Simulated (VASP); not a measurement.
# B8N7 (a cell with a defect) in VASP: further runs

Runs on B8N7 (a cell with a defect). Level: PBE. Tasks: single point.

Everything below comes from runs of VASP 6.6.1. Logs are shortened: lines on timing, memory, paths and dates and some standing lists are left out, and cuts for length are marked.

## Step 1: The cell of the first run

The cell holds a defect, 15 atoms: a = 4.936 Å, b = 4.936 Å, c = 5.108 Å, α = 104.99°, β = 104.99°, γ = 117.68°.

## Step 2: Single point, PBE

Input file INCAR:

```
SYSTEM = B8N7
PREC     = Accurate       ! precision mode
ENCUT    = 520            ! plane-wave cutoff, eV
EDIFF    = 1E-6           ! SCF threshold, eV
ISMEAR   = 0              ! smearing method
SIGMA    = 0.05           ! smearing width, eV
LREAL    = Auto         
LASPH    = .True.         ! aspherical terms in the spheres
NELM     = 100            ! most SCF steps
ALGO     = Normal         ! electronic algorithm
ISIF     = 2              ! what is computed and relaxed
LWAVE    = .False.        ! write WAVECAR
LCHARG   = .False.        ! write CHGCAR
GGA      = PE             ! functional
NELECT   = 56.0         
NBANDS   = 42             ! bands
```

Input file KPOINTS:

```
Automatic mesh
0
Gamma
  6 6 6
  0 0 0
```

Input file POSCAR:

```
B8N7
1.0
   -1.2770455854     -2.2119078376     -4.2240394007
   -1.2770455854     -2.2119078376      4.2240394007
   -2.5540911709      4.4238156750      0.0000000000
B N
8 7
Direct
    0.6667526990      0.6665806343      0.8333333333
    0.6667526990      0.6665806343      0.3333333333
    0.1667526990      0.1665806343      0.8333333333
    0.1667526990      0.1665806343      0.3333333333
    0.0834193657      0.5832473010      0.1666666667
    0.0834193657      0.5832473010      0.6666666667
    0.5834193657      0.0832473010      0.1666666667
    0.5834193657      0.0832473010      0.6666666667
    0.9727564650      0.5979285297      0.3926712487
    0.3540806343      0.9792526990      0.8333333333
    0.3540806343      0.9792526990      0.3333333333
    0.2707473010      0.3959193657      0.1666666667
    0.2707473010      0.3959193657      0.6666666667
    0.7707473010      0.8959193657      0.1666666667
    0.7707473010      0.8959193657      0.6666666667
```

Potentials or basis: VASP PAW PBE potentials, release 64 (B, N).

The run is started by

```
$ cat potpaw_PBE.64/B/POTCAR potpaw_PBE.64/N/POTCAR > POTCAR
$ mpirun -np 1 vasp_std > vasp.out
```

OUTCAR:

```text
SYSTEM = B8N7
   PREC = Accurate
   ENCUT = 520
   EDIFF = 1E-6
   ISMEAR = 0
   LREAL = Auto
   LASPH = .True.
   NELM = 100
   ISIF = 2
   GGA = PE
   NELECT = 56.0

 ion  position               nearest neighbor table
   1  0.667  0.667  0.833-  15 1.57  13 1.57  14 1.57
   2  0.667  0.667  0.333-  14 1.57  12 1.57  15 1.57   9 1.67
   3  0.167  0.167  0.833-  13 1.57  15 1.57  12 1.57  10 1.58
   4  0.167  0.167  0.333-  12 1.57  14 1.57  13 1.57  11 1.58
   5  0.083  0.583  0.167-   9 1.40  11 1.57  12 1.58
   6  0.083  0.583  0.667-   9 1.40  10 1.57  13 1.58
   7  0.583  0.083  0.167-  11 1.57  10 1.57  14 1.58
   8  0.583  0.083  0.667-  10 1.57  11 1.57  15 1.58
   9  0.973  0.598  0.393-   6 1.40   5 1.40   2 1.67
  10  0.354  0.979  0.833-   8 1.57   6 1.57   7 1.57   3 1.58
  11  0.354  0.979  0.333-   7 1.57   5 1.57   8 1.57   4 1.58
  12  0.271  0.396  0.167-   4 1.57   2 1.57   3 1.57   5 1.58
  13  0.271  0.396  0.667-   3 1.57   1 1.57   4 1.57   6 1.58
  14  0.771  0.896  0.167-   2 1.57   4 1.57   1 1.57   7 1.58
  15  0.771  0.896  0.667-   1 1.57   3 1.57   2 1.57   8 1.58

  LATTYP: Found a face centered orthorhombic cell.
 ALAT       =     5.1081823418
 B/A-ratio  =     1.6538326622
 C/A-ratio  =     1.7320508075

  Lattice vectors:

 A1 = (  -3.8311367563,   2.2119078374,   4.2240394007)
 A2 = (  -5.1081823417,  -0.0000000002,   0.0000000000)
 A3 = (  -1.2770455854,  -2.2119078376,   4.2240394007)

Analysis of symmetry for initial positions (statically):
=====================================================================
 Subroutine PRICEL returns:
 Original cell was already a primitive cell.

 Routine SETGRP: Setting up the symmetry group for a
 face centered orthorhombic supercell.

 Subroutine GETGRP returns: Found  1 space group operations
 (whereof  1 operations were pure point group operations)
 out of a pool of  8 trial point group operations.

The static configuration has the point symmetry C_1 .

Analysis of symmetry for dynamics (positions and initial velocities):
=====================================================================
 Subroutine PRICEL returns:
 Original cell was already a primitive cell.

 Routine SETGRP: Setting up the symmetry group for a
 face centered orthorhombic supercell.

 Subroutine GETGRP returns: Found  1 space group operations
 (whereof  1 operations were pure point group operations)
 out of a pool of  8 trial point group operations.

The dynamic configuration has the point symmetry C_1 .

 Subroutine INISYM returns: Found  1 space group operations
 (whereof  1 operations are pure point group operations),
 and found     1 'primitive' translations

----------------------------------------------------------------------------------------

                                     Primitive cell

  volume of cell :      95.4534

  direct lattice vectors                    reciprocal lattice vectors
    -1.277045585 -2.211907838 -4.224039401    -0.195764351 -0.113024601 -0.118370108
    -1.277045585 -2.211907838  4.224039401    -0.195764351 -0.113024601  0.118370108
    -2.554091171  4.423815675  0.000000000    -0.195764351  0.113024601  0.000000000

  length of vectors
     4.936181780  4.936181780  5.108182342     0.255166071  0.255166071  0.226049201

  position of ions in fractional coordinates (direct lattice)
     0.666752699  0.666580634  0.833333333
     0.666752699  0.666580634  0.333333333
     0.166752699  0.166580634  0.833333333
     0.166752699  0.166580634  0.333333333
     0.083419366  0.583247301  0.166666667
     0.083419366  0.583247301  0.666666667
     0.583419366  0.083247301  0.166666667
     0.583419366  0.083247301  0.666666667
     0.972756465  0.597928530  0.392671249
     0.354080634  0.979252699  0.833333333
     0.354080634  0.979252699  0.333333333
     0.270747301  0.395919366  0.166666667
     0.270747301  0.395919366  0.666666667
     0.770747301  0.895919366  0.166666667
     0.770747301  0.895919366  0.666666667

  ion indices of the primitive-cell ions
   primitive index   ion index
                 1           1
                 2           2
                 3           3
                 4           4
                 5           5
                 6           6
                 7           7
                 8           8
                 9           9
                10          10
                11          11
                12          12
                13          13
                14          14
                15          15

----------------------------------------------------------------------------------------

 KPOINTS: Automatic mesh

Automatic generation of k-mesh.
 Grid dimensions read from file:
 generate k-points for:    6    6    6

 Generating k-lattice:

  Cartesian coordinates                     Fractional coordinates (reciprocal lattice)
    -0.032627392 -0.018837433 -0.019728351     0.166666667  0.000000000  0.000000000
    -0.032627392 -0.018837433  0.019728351     0.000000000  0.166666667  0.000000000
    -0.032627392  0.018837433  0.000000000     0.000000000  0.000000000  0.166666667

  Length of vectors
     0.042527679  0.042527679  0.037674867

  Shift w.r.t. Gamma in fractional coordinates (k-lattice)
     0.000000000  0.000000000  0.000000000

 Subroutine IBZKPT returns following result:
 ===========================================

 Found    112 irreducible k-points:

 Following reciprocal coordinates:
            Coordinates               Weight
  0.000000  0.000000  0.000000      1.000000
  0.166667  0.000000  0.000000      2.000000
 -0.000000  0.166667 -0.166667      2.000000
  0.000000 -0.166667  0.000000      2.000000
 -0.166667  0.000000  0.166667      2.000000
  0.333333 -0.000000 -0.000000      2.000000
[... 16 lines left out ...]
  0.500000 -0.166667 -0.333333      2.000000
 -0.333333  0.166667  0.000000      2.000000
 [... further k-points ...]
   k-points           NKPTS =    112   k-points in BZ     NKDIM =    112   number of bands    NBANDS=     42
   number of dos      NEDOS =    301   number of ions     NIONS =     15
   total plane-waves  NPLWV =  64000
   dimension x,y,z NGX =    40 NGY =   40 NGZ =   40
   dimension x,y,z NGXF=    80 NGYF=   80 NGZF=   80
   ions per type =               8   7
   NGX,Y,Z   is equivalent  to a cutoff of  13.47, 13.47, 13.02 a.u.
   NGXF,Y,Z  is equivalent  to a cutoff of  26.94, 26.94, 26.04 a.u.
 SYSTEM =  B8N7
   PREC   = accura    normal or accurate (medium, high low for compatibility)
   ISTART =      0    job   : 0-new  1-cont  2-samecut
   ICHARG =      2    charge: 1-file 2-atom 10-const
   ISPIN  =      1    spin polarized calculation?
   LNONCOLLINEAR =      F non collinear calculations
   LSORBIT =      F    spin-orbit coupling
   LASPH  =      T    aspherical Exc in radial PAW
   ENCUT  =  520.0 eV  38.22 Ry    6.18 a.u.   9.18  9.18  9.50*2*pi/ulx,y,z
   NELM   =    100;   NELMIN=  2; NELMDL= -5     # of ELM steps
   EDIFF  = 0.1E-05   stopping-criterion for ELM
   LREAL  =      T    real-space projection
   EDIFFG = 0.1E-04   stopping-criterion for IOM
   NSW    =      0    number of steps for IOM
   IBRION =     -1    ionic relax: 0-MD 1-quasi-New 2-CG
   NFREE  =      0    steps in history (QN), initial steepest desc. (CG)
   ISIF   =      2    stress and relaxation
   ISYM   =      2    0-nonsym 1-usesym 2-fastsym
   POTIM  = 0.5000    time-step for ionic-motion
   TEBEG  =    0.0;   TEEND  =   0.0 temperature during run
   PSTRESS=    0.0 pullay stress
   NELECT =      56.0000    total number of electrons
   NUPDOWN=      -1.0000    fix difference up-down
   EMIN   =  10.00;   EMAX   =-10.00  energy-range for DOS
   EFERMI =   0.00;   METHOD = LEGACY
   ISMEAR =     0;   SIGMA  =   0.05  broadening in eV -4-tet -1-fermi 0-gaus
   EFERMI_NEDOS =   21; number of points for ismear=-14 and -15
   IALGO  =     38    algorithm
   IMIX   =      4    mixing-type and parameters
     AMIX     =   0.40;   BMIX     =  1.00
     AMIX_MAG =   1.60;   BMIX_MAG =  1.00
  volume/ion in A,a.u.               =       6.36        42.94
  Fermi-wavevector in a.u.,A,eV,Ry     =   1.370483  2.589838 25.554792  1.878224
  Thomas-Fermi vector in A             =   2.496265
   LORBIT       =      0    0 simple, 1 ext, 2 COOP (PROOUT), +10 PAW based schemes
   GGA     = PE    functional components
   LHFCALC =     F    Hartree Fock is set to
   AEXX    =    0.0000 exact exchange contribution
   IVDW    =     0    specifies the selected vdW correction
   LEPSILON=     F    determine dielectric tensor
   LRPA    =     F    only Hartree local field effects (RPA)
 non-spin polarized calculation
 Gauss-broadening in eV      SIGMA  =   0.05
  energy-cutoff  :      520.00
  volume of cell :       95.45
 maximum number of plane-waves:      2616
 NGX is ok and might be reduce to    40

 number of electron      56.0000004 magnetization

 Free energy of the ion-electron system (eV)
  ---------------------------------------------------
  ext. energy  EPLUGINS =         0.00000000
  ---------------------------------------------------
  free energy    TOTEN  =      -141.83438392 eV

  energy without entropy =     -141.83042031  energy(sigma->0) =     -141.83240212

 E-fermi :   5.7202     XC(G=0): -12.1644

 val. band max:        5.7142798893   @ k =  -0.3333  -0.1667  -0.3333
 cond. band min:       5.7265569292   @ k =   0.3333   0.3333   0.1667
 fundamental gap:      0.0122770399
 Fermi energy:         5.7201513282

 k-point     1 :       0.0000    0.0000    0.0000
  band No.  band energies     occupation
      1     -13.2637      2.00000
      2      -9.9025      2.00000
      3      -9.3453      2.00000
      4      -8.8832      2.00000
      5      -8.4570      2.00000
      6      -8.3976      2.00000
[... 32 lines left out ...]
     39      15.6795      0.00000
     40      15.9406      0.00000

 k-point     2 :       0.1667    0.0000    0.0000
  band No.  band energies     occupation
      1     -13.1067      2.00000
      2     -10.0641      2.00000
      3      -9.4129      2.00000
      4      -9.1254      2.00000
      5      -8.6584      2.00000
      6      -8.4460      2.00000
[... 32 lines left out ...]
     39      15.6735      0.00000
     40      15.9581      0.00000

 k-point     3 :      -0.0000    0.1667   -0.1667
  band No.  band energies     occupation
      1     -13.1032      2.00000
      2     -10.1116      2.00000
      3      -9.4417      2.00000
      4      -8.9651      2.00000
      5      -8.7344      2.00000
      6      -8.4021      2.00000
[... 853 lines left out ...]
  band No.  band energies     occupation
      1     -12.3360      2.00000
      2     -10.9617      2.00000
      3     -10.2720      2.00000
      4      -9.4229      2.00000
      5      -8.7888      2.00000
      6      -8.2362      2.00000
[... 32 lines left out ...]
     39      16.6630      0.00000
     40      16.9725      0.00000

 k-point    24 :      -0.3333    0.1667    0.0000
  band No.  band energies     occupation
      1     -12.8286      2.00000
      2     -10.5946      2.00000
      3      -9.6206      2.00000
      4      -9.4054      2.00000
      5      -8.5383      2.00000
      6      -8.1471      2.00000
[... 32 lines left out ...]
     39      15.7368      0.00000
     40      16.4311      0.00000

 [... further k-points ...]

 [bands above 40 left out]

------------------------ aborting loop because EDIFF is reached ----------------------------------------

  FORCE on cell =-STRESS in cart. coord.  units (eV):
  Direction    XX          YY          ZZ          XY          YZ          ZX
  --------------------------------------------------------------------------------------
  -------------------------------------------------------------------------------------
  Total      -32.8278802    -28.7835987    -37.1293428     -3.2854027     -1.1314032     -1.9734196
  in kB     -551.0132562   -483.1303261   -623.2129498    -55.1452122    -18.9905095    -33.1236857
  external PRESSURE =    -552.4521774 kB  Pullay stress =       0.0000000 kB

 VOLUME and BASIS-vectors are now :
 -----------------------------------------------------------------------------
  energy-cutoff  :      520.00
  volume of cell :       95.45
      direct lattice vectors                 reciprocal lattice vectors
    -1.277045585 -2.211907838 -4.224039401    -0.195764351 -0.113024601 -0.118370108
    -1.277045585 -2.211907838  4.224039401    -0.195764351 -0.113024601  0.118370108
    -2.554091171  4.423815675  0.000000000    -0.195764351  0.113024601  0.000000000

 POSITION                                       TOTAL-FORCE (eV/Angst)
 -----------------------------------------------------------------------------------
     -3.83114      0.73730     -0.00073         0.092512      0.068852      3.689703
     -2.55409     -1.47461     -0.00073        -1.652871     -0.864994      0.464784
     -2.55409      2.94921     -0.00073         0.126592     -0.005032     -0.070401
     -1.27705      0.73730     -0.00073         0.107884      0.177794      0.083731
     -1.27705     -0.73730      2.11129        -1.955995     -1.484473     -3.335466
     -2.55409      1.47461      2.11129        -2.458487     -0.931118     -3.247227
     -1.27705     -0.73730     -2.11275         2.380035      1.191006     -2.076826
     -2.55409      1.47461     -2.11275         2.175563      1.535528     -1.595414
     -3.00875     -1.73711     -1.58329         7.176702      4.058466      3.649766
     -3.83114      0.73730      2.64075        -3.063646     -0.286024      1.377789
     -2.55409     -1.47461      2.64075        -1.976312     -2.763150      1.354764
     -1.27705     -0.73730      0.52873         0.511199     -0.567037     -0.035691
     -2.55409      1.47461      0.52873        -0.537306      0.509880     -0.458162
     -2.55409     -2.94921      0.52873        -0.086557     -0.958479      0.285193
     -3.83114     -0.73730      0.52873        -0.839315      0.318782     -0.086543
 -----------------------------------------------------------------------------------
    total drift:                               -0.001122      0.000745      0.003680

  FREE ENERGIE OF THE ION-ELECTRON SYSTEM (eV)
  ---------------------------------------------------
  free  energy   TOTEN  =      -141.8343839230 eV

  energy  without entropy=     -141.8304203091  energy(sigma->0) =     -141.83240212
```

It took 32 min on 1 thread of Intel Xeon 8259CL, shared host; peak memory 0.4 GiB.

Results:

| Item | Value |
| --- | --- |
| Free energy | -141.8344 eV |
| Largest force | 9.016 eV/Å |

Forces on the atoms (eV/Å):
```
B    0.093  0.069  3.690
B   -1.653 -0.865  0.465
B    0.127 -0.005 -0.070
B    0.108  0.178  0.084
B   -1.956 -1.484 -3.335
B   -2.458 -0.931 -3.247
B    2.380  1.191 -2.077
B    2.176  1.536 -1.595
N    7.177  4.058  3.650
N   -3.064 -0.286  1.378
N   -1.976 -2.763  1.355
N    0.511 -0.567 -0.036
N   -0.537  0.510 -0.458
N   -0.087 -0.958  0.285
N   -0.839  0.319 -0.087
```

Caveat: the cell carries a net charge on a neutralising background, which shifts energy and pressure; the cell differs from its parent crystal (atoms taken out, atom 9 moved 0.000 of the way to it and -0.525 Å across, host rigid); the cell is charged against a uniform background, so pressure and absolute levels hang on convention.

(Continued in part 2 of 2.)
